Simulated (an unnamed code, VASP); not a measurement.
**One calculation of Li, two programs**

```
Li
1.0
     0.00000    2.20200    2.20200
     2.20200    0.00000    2.20200
     2.20200    2.20200    0.00000
Li
1
Direct
  0.00000 0.00000 0.00000
```

Alike in both runs: task relaxation of cell and atoms; functional BLYP; dispersion D3(BJ); k mesh 8 × 8 × 8; occupations gaussian, width 0.15 eV; no spin polarisation.

|  | VASP | unnamed code |
| --- | --- | --- |
| version | VASP 6.6.1 | unnamed code |
| potentials or method | VASP PAW PBE potentials, release 64 (Li_sv) | plane waves, PAW |
| plane-wave cutoff (eV) | 750 | 420 |
| valence electrons in the cell | 3 | 3 |

|  | VASP | unnamed code | unnamed code less VASP |
| --- | --- | --- | --- |
| relaxed volume (Å³/atom) | 15.50 | 15.68 | +0.181 |
| relaxed cell length with the largest relative difference (Å) | 2.799 | 2.810 | +0.0109 |

VASP's potentials were made for PBE, not for BLYP.

Noted on VASP's run: the volume moved by over 15 %.
